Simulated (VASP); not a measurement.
# BP in VASP: notebook

Runs on BP. Level: LDA. Tasks: single point.

All numbers are computed with VASP 6.6.1; they aren't measurements. Logs are shortened: lines on timing, memory, paths and dates and some standing lists are left out, and cuts for length are marked.

## 1. The cell of the first run

The cell holds a slab with vacuum, 2 atoms: a = 3.002 Å, b = 3.002 Å, c = 28.000 Å, α = 90.00°, β = 90.00°, γ = 120.00°.

## 2. Single point, LDA

Contents of INCAR:

```
  PREC = Accurate
  ENCUT = 420
  EDIFF = 1E-6
  ISMEAR = 0
  SIGMA = 0.02
  LREAL = F
  LASPH = T
  NELM = 120
  ALGO = Normal
  ISIF = 2
  LWAVE = F
  LCHARG = F
  LDIPOL = T
  IDIPOL = 3
  DIPOL = 0.5 0.5 0.500
  NBANDS = 11
  GGA_COMPAT = F
  NELMDL = -8
```

Contents of KPOINTS:

```
regular mesh
0
Gamma
  12 12 1
```

Contents of POSCAR:

```
BP
1.0
    3.0020000000      0.0000000000      0.0000000000
   -1.5010000000      2.5998082621      0.0000000000
    0.0000000000      0.0000000000     28.0000000000
B P
1 1
Direct
    0.3333333333      0.6666666667      0.5051071429
    0.6666666667      0.3333333333      0.4948928571
```

Potentials or basis: VASP PAW LDA potentials, release 64 (B, P).

On the command line:

```bash
$ cat potpaw_LDA.64/B/POTCAR potpaw_LDA.64/P/POTCAR > POTCAR
$ mpirun -np 1 vasp_std > vasp.out
```

OUTCAR:

```text
PREC = Accurate
   ENCUT = 420
   EDIFF = 1E-6
   ISMEAR = 0
   LREAL = F
   LASPH = T
   NELM = 120
   ISIF = 2
   NELMDL = -8

 ion  position               nearest neighbor table
   1  0.333  0.667  0.505-   2 1.76   2 1.76   2 1.76
   2  0.667  0.333  0.495-   1 1.76   1 1.76   1 1.76

  LATTYP: Found a hexagonal cell.
 ALAT       =     3.0020000000
 C/A-ratio  =     9.3271152565

  Lattice vectors:

 A1 = (   3.0020000000,   0.0000000000,   0.0000000000)
 A2 = (  -1.5010000000,   2.5998082621,   0.0000000000)
 A3 = (   0.0000000000,   0.0000000000,  28.0000000000)

Analysis of symmetry for initial positions (statically):
=====================================================================
 Subroutine PRICEL returns:
 Original cell was already a primitive cell.

 Routine SETGRP: Setting up the symmetry group for a
 hexagonal supercell.

 Subroutine GETGRP returns: Found  6 space group operations
 (whereof  6 operations were pure point group operations)
 out of a pool of 24 trial point group operations.

The static configuration has the point symmetry C_3v.

Analysis of symmetry for dynamics (positions and initial velocities):
=====================================================================
 Subroutine PRICEL returns:
 Original cell was already a primitive cell.

 Routine SETGRP: Setting up the symmetry group for a
 hexagonal supercell.

 Subroutine GETGRP returns: Found  6 space group operations
 (whereof  6 operations were pure point group operations)
 out of a pool of 24 trial point group operations.

The dynamic configuration has the point symmetry C_3v.

 Subroutine INISYM returns: Found  6 space group operations
 (whereof  6 operations are pure point group operations),
 and found     1 'primitive' translations

----------------------------------------------------------------------------------------

                                     Primitive cell

  volume of cell :     218.5295

  direct lattice vectors                    reciprocal lattice vectors
     3.002000000  0.000000000  0.000000000     0.333111259  0.192321875  0.000000000
    -1.501000000  2.599808262  0.000000000     0.000000000  0.384643750  0.000000000
     0.000000000  0.000000000 28.000000000     0.000000000  0.000000000  0.035714286

  length of vectors
     3.002000000  3.002000000 28.000000000     0.384643750  0.384643750  0.035714286

  position of ions in fractional coordinates (direct lattice)
     0.333333333  0.666666667  0.505107143
     0.666666667  0.333333333  0.494892857

  ion indices of the primitive-cell ions
   primitive index   ion index
                 1           1
                 2           2

----------------------------------------------------------------------------------------

 KPOINTS: regular mesh

Automatic generation of k-mesh.
 Grid dimensions read from file:
 generate k-points for:   12   12    1

 Generating k-lattice:

  Cartesian coordinates                     Fractional coordinates (reciprocal lattice)
     0.027759272  0.016026823  0.000000000     0.083333333  0.000000000  0.000000000
     0.000000000  0.032053646  0.000000000     0.000000000  0.083333333  0.000000000
     0.000000000  0.000000000  0.035714286     0.000000000  0.000000000  1.000000000

  Length of vectors
     0.032053646  0.032053646  0.035714286

  Shift w.r.t. Gamma in fractional coordinates (k-lattice)
     0.000000000  0.000000000  0.000000000

 Subroutine IBZKPT returns following result:
 ===========================================

 Found     19 irreducible k-points:

 Following reciprocal coordinates:
            Coordinates               Weight
  0.000000  0.000000  0.000000      1.000000
  0.083333  0.000000  0.000000      6.000000
  0.166667  0.000000  0.000000      6.000000
  0.250000  0.000000  0.000000      6.000000
  0.333333  0.000000  0.000000      6.000000
  0.416667  0.000000  0.000000      6.000000
[... 11 lines left out ...]
  0.333333  0.250000  0.000000     12.000000
  0.333333  0.333333  0.000000      2.000000
   k-points           NKPTS =     19   k-points in BZ     NKDIM =     19   number of bands    NBANDS=     11
   number of dos      NEDOS =    301   number of ions     NIONS =      2
   total plane-waves  NPLWV =  76800
   dimension x,y,z NGX =    20 NGY =   20 NGZ =  192
   dimension x,y,z NGXF=    40 NGYF=   40 NGZF=  384
   ions per type =               1   1
   NGX,Y,Z   is equivalent  to a cutoff of  11.08, 11.08, 11.40 a.u.
   NGXF,Y,Z  is equivalent  to a cutoff of  22.15, 22.15, 22.80 a.u.
 SYSTEM =  unknown system
   PREC   = accura    normal or accurate (medium, high low for compatibility)
   ISTART =      0    job   : 0-new  1-cont  2-samecut
   ICHARG =      2    charge: 1-file 2-atom 10-const
   ISPIN  =      1    spin polarized calculation?
   LNONCOLLINEAR =      F non collinear calculations
   LSORBIT =      F    spin-orbit coupling
   LASPH  =      T    aspherical Exc in radial PAW
   ENCUT  =  420.0 eV  30.87 Ry    5.56 a.u.   5.02  5.02 46.79*2*pi/ulx,y,z
   NELM   =    120;   NELMIN=  2; NELMDL= -8     # of ELM steps
   EDIFF  = 0.1E-05   stopping-criterion for ELM
   LREAL  =      F    real-space projection
[... 7 lines left out ...]
   TEBEG  =    0.0;   TEEND  =   0.0 temperature during run
   PSTRESS=    0.0 pullay stress
   NELECT =       8.0000    total number of electrons
   NUPDOWN=      -1.0000    fix difference up-down
   EMIN   =  10.00;   EMAX   =-10.00  energy-range for DOS
   EFERMI =   0.00;   METHOD = LEGACY
   ISMEAR =     0;   SIGMA  =   0.02  broadening in eV -4-tet -1-fermi 0-gaus
   EFERMI_NEDOS =   21; number of points for ismear=-14 and -15
   IALGO  =     38    algorithm
   IMIX   =      4    mixing-type and parameters
     AMIX     =   0.40;   BMIX     =  1.00
     AMIX_MAG =   1.60;   BMIX_MAG =  1.00
  volume/ion in A,a.u.               =     109.26       737.35
  Fermi-wavevector in a.u.,A,eV,Ry     =   0.543586  1.027228  4.020325  0.295486
  Thomas-Fermi vector in A             =   1.572128
   LORBIT       =      0    0 simple, 1 ext, 2 COOP (PROOUT), +10 PAW based schemes
   GGA     = CA    functional components
   LHFCALC =     F    Hartree Fock is set to
   AEXX    =    0.0000 exact exchange contribution
   IVDW    =     0    specifies the selected vdW correction
   LEPSILON=     F    determine dielectric tensor
   LRPA    =     F    only Hartree local field effects (RPA)
 non-spin polarized calculation
 Gauss-broadening in eV      SIGMA  =   0.02
  energy-cutoff  :      420.00
  volume of cell :      218.53
 maximum number of plane-waves:      4335
 NGX is ok and might be reduce to    20
   NGX =  9   NGY =  9   NGZ = 93

 number of electron       7.9999998 magnetization

 dipolmoment           0.000000      0.000000      0.010541 electrons x Angstroem

 Free energy of the ion-electron system (eV)
  ---------------------------------------------------
  ext. energy  EPLUGINS =         0.00000000
  ---------------------------------------------------
  free energy    TOTEN  =       -12.91126214 eV

  energy without entropy =      -12.91126214  energy(sigma->0) =      -12.91126214

 E-fermi :  -3.6995     XC(G=0):  -1.6506

 val. band max:       -3.8253086682   @ k =   0.3333   0.3333   0.0000
 cond. band min:      -2.9785717336   @ k =   0.3333   0.3333   0.0000
 fundamental gap:      0.8467369346
 Fermi energy:        -3.6995367967

 k-point     1 :       0.0000    0.0000    0.0000
  band No.  band energies     occupation
      1     -18.2975      2.00000
      2      -8.7440      2.00000
      3      -4.8723      2.00000
      4      -4.8723      2.00000
      5      -0.8245      0.00000
      6       1.0111      0.00000
      7       1.2525      0.00000
      8       1.6916      0.00000
      9       1.7084      0.00000
     10       1.7084      0.00000
     11       1.7752      0.00000

 k-point     2 :       0.0833    0.0000    0.0000
  band No.  band energies     occupation
      1     -18.1741      2.00000
      2      -8.6123      2.00000
      3      -5.4437      2.00000
      4      -5.1254      2.00000
      5      -0.6986      0.00000
      6       1.1621      0.00000
      7       1.4005      0.00000
      8       1.5209      0.00000
      9       1.8470      0.00000
     10       1.9426      0.00000
     11       2.2091      0.00000

 k-point     3 :       0.1667    0.0000    0.0000
  band No.  band energies     occupation
      1     -17.8060      2.00000
      2      -8.2237      2.00000
      3      -6.8248      2.00000
      4      -5.6983      2.00000
      5      -0.3547      0.00000
      6       1.1197      0.00000
      7       1.6194      0.00000
      8       1.8706      0.00000
      9       2.3062      0.00000
     10       2.3707      0.00000
     11       3.2086      0.00000

 k-point     4 :       0.2500    0.0000    0.0000
  band No.  band energies     occupation
      1     -17.2022      2.00000
      2      -8.5607      2.00000
      3      -7.5457      2.00000
      4      -6.3126      2.00000
      5      -0.0513      0.00000
      6       0.8175      0.00000
      7       2.2060      0.00000
      8       2.4724      0.00000
      9       2.6735      0.00000
     10       3.0797      0.00000
     11       3.3089      0.00000
[... 169 lines left out ...]
 k-point    17 :       0.2500    0.2500    0.0000
  band No.  band energies     occupation
      1     -15.1881      2.00000
      2     -10.9600      2.00000
      3      -9.4948      2.00000
      4      -5.3781      2.00000
      5      -1.5073      0.00000
      6       2.7909      0.00000
      7       3.3356      0.00000
      8       4.1411      0.00000
      9       5.2340      0.00000
     10       5.4374      0.00000
     11       5.6188      0.00000

 k-point    18 :       0.3333    0.2500    0.0000
  band No.  band energies     occupation
      1     -14.3733      2.00000
      2     -11.8135      2.00000
      3     -10.0404      2.00000
      4      -4.4288      2.00000
      5      -2.4860      0.00000
      6       2.3425      0.00000
      7       4.0237      0.00000
      8       4.8804      0.00000
      9       6.1872      0.00000
     10       6.7521      0.00000
     11       6.9761      0.00000

 k-point    19 :       0.3333    0.3333    0.0000
  band No.  band energies     occupation
      1     -14.0006      2.00000
      2     -11.8204      2.00000
      3     -10.6863      2.00000
      4      -3.8253      2.00000
      5      -2.9786      0.00000
      6       1.9586      0.00000
      7       4.7156      0.00000
      8       5.6342      0.00000
      9       6.5542      0.00000
     10       7.9032      0.00000
     11       8.1581      0.00000

------------------------ aborting loop because EDIFF is reached ----------------------------------------

 vacuum level on the upper side and lower side of the slab       (xc-potential included)         0.111        -0.128

  FORCE on cell =-STRESS in cart. coord.  units (eV):
  Direction    XX          YY          ZZ          XY          YZ          ZX
  --------------------------------------------------------------------------------------
  -------------------------------------------------------------------------------------
  Total        6.1235068      6.1235068     -0.1457424      0.0000000      0.0000000      0.0000000
  in kB       44.8952869     44.8952869     -1.0685296      0.0000000      0.0000000      0.0000000
  external PRESSURE =      29.5740147 kB  Pullay stress =       0.0000000 kB

 VOLUME and BASIS-vectors are now :
 -----------------------------------------------------------------------------
  energy-cutoff  :      420.00
  volume of cell :      218.53
      direct lattice vectors                 reciprocal lattice vectors
     3.002000000  0.000000000  0.000000000     0.333111259  0.192321875  0.000000000
    -1.501000000  2.599808262  0.000000000     0.000000000  0.384643750  0.000000000
     0.000000000  0.000000000 28.000000000     0.000000000  0.000000000  0.035714286

 POSITION                                       TOTAL-FORCE (eV/Angst)
 -----------------------------------------------------------------------------------
     -0.00000      1.73321     14.14300        -0.000000      0.000000     -0.492551
      1.50100      0.86660     13.85700         0.000000     -0.000000      0.492551
 -----------------------------------------------------------------------------------
    total drift:                               -0.000000      0.000000      0.000049

  FREE ENERGIE OF THE ION-ELECTRON SYSTEM (eV)
  ---------------------------------------------------
  free  energy   TOTEN  =       -12.9112621385 eV

  energy  without entropy=      -12.9112621385  energy(sigma->0) =      -12.91126214

 vacuum level on the upper side and lower side of the slab         1.381         1.136
```

Run time: 1.8 min. Hardware: 1 thread of Intel Xeon 8259CL, shared host; peak memory 0.21 GiB.

Results:

```
Free energy            : -12.9113 eV
Largest force          : 0.493 eV/Å
Band gap on the k mesh : 0.85 eV
```

Forces in eV/Å, atoms in the order of the input:
```
B    0.000  0.000 -0.493
P    0.000  0.000  0.493
```

## 3. Single point, LDA

Contents of INCAR:

```
SYSTEM = BP
PREC = Accurate
ENCUT = 420
EDIFF = 1E-6
ISMEAR = 0
SIGMA = 0.02
LREAL = .False.
LASPH = .True.
NELM = 120
ALGO = Normal
ISIF = 2
LWAVE = .False.
LCHARG = .False.
LDIPOL = .True.
IDIPOL = 3
DIPOL = 0.5 0.5 0.500
NBANDS = 11
GGA_COMPAT = .False.
NELMDL = -8
```

Contents of KPOINTS:

```
regular mesh
0
Gamma
  12 12 1
  0 0 0
```

Contents of POSCAR:

```
BP
1.0
    3.0020000000      0.0000000000      0.0000000000
   -1.5010000000      2.5998082621      0.0000000000
    0.0000000000      0.0000000000     28.0000000000
B P
1 1
Direct
    0.3333333333      0.6666666667      0.5101964286
    0.6666666667      0.3333333333      0.4898035714
```

Potentials or basis: VASP PAW LDA potentials, release 64 (B, P).

On the command line:

```bash
$ cat potpaw_LDA.64/B/POTCAR potpaw_LDA.64/P/POTCAR > POTCAR
$ mpirun -np 1 vasp_std > vasp.out
```

It took 96 s on 1 thread of Intel Xeon 8259CL, shared host; peak memory 0.21 GiB.

It converged, with:

```yaml
Free_energy: -12.5934 eV
Largest_force: 1.992 eV/Å
Band_gap_on_the_k_mesh: 0.96 eV (least direct gap 1.26 eV)
```

Forces in eV/Å, atoms in the order of the input:
```
B    0.000  0.000 -1.992
P    0.000  0.000  1.992
```

Levels at points of the mesh, in eV from the valence-band top:
```tsv
k point	band 2	band 3	band 4	band 5	band 6	band 7
(0.00, 0.00, 0.00)	-4.80	0.00	0.00	2.04	4.74	4.99
(0.50, 0.00, 0.00)	-8.26	-2.47	-1.24	0.96	4.06	7.31
```

## 4. Single point, LDA

Contents of INCAR:

```
SYSTEM = BP
ALGO = Normal ; DIPOL = 0.5 0.5 0.500
EDIFF = 1E-6 ; ENCUT = 420
GGA_COMPAT = .FALSE. ; IDIPOL = 3
ISIF = 2 ; ISMEAR = 0
LASPH = .TRUE. ; LCHARG = .FALSE.
LDIPOL = .TRUE. ; LREAL = .FALSE.
LWAVE = .FALSE. ; NBANDS = 11
NELM = 120 ; NELMDL = -8
PREC = Accurate ; SIGMA = 0.02
```

Contents of KPOINTS:

```
k-points
0
G
  12 12 1
  0 0 0
```

Contents of POSCAR:

```
BP
1.0
    3.0020000000      0.0000000000      0.0000000000
   -1.5010000000      2.5998082621      0.0000000000
    0.0000000000      0.0000000000     28.0000000000
B P
1 1
Direct
    0.3333333333      0.6666666667      0.5153035714
    0.6666666667      0.3333333333      0.4846964286
```

On the command line:

```bash
$ cat potpaw_LDA.64/B/POTCAR potpaw_LDA.64/P/POTCAR > POTCAR
$ mpirun -np 1 vasp_std > vasp.out
```

Run time: 95 s. Hardware: 1 thread of Intel Xeon 8259CL, shared host; peak memory 0.22 GiB.

It converged, with:

```
Free energy            : -11.6827 eV
Largest force          : 4.098 eV/Å
Band gap on the k mesh : zero (bands 4 and 5 overlap by 0.68 eV)
```

Forces in eV/Å, atoms in the order of the input:
```
B    0.000  0.000 -4.098
P    0.000  0.000  4.098
```

Levels at points of the mesh, in eV from the Fermi level:
```csv
k point,band 2,band 3,band 4,band 5,band 6,band 7
"(0.00, 0.00, 0.00)",-5.69,0.14,0.48,0.48,3.80,4.09
"(0.50, 0.00, 0.00)",-8.34,-2.25,-2.10,-0.20,3.55,5.37
```

## 5. Summary

| cell | gap on the mesh (eV) | largest force (eV/Å) |
| --- | --- | --- |
| as given, atomic positions A | 0.85 | 0.49 |
| as given, atomic positions B | 0.96 | 1.99 |
| as given, atomic positions C | none | 4.10 |

Alike in all rows: task single point; level LDA; potentials or basis VASP PAW LDA potentials, release 64 (B, P); no spin polarisation; k mesh 12 × 12 × 1; cutoff (eV) 420; smearing gaussian 0.02 eV.

Absolute energies hang on the potentials; compare differences alone.

The gap in the log of VASP goes by the Fermi energy; the results here count the filled bands.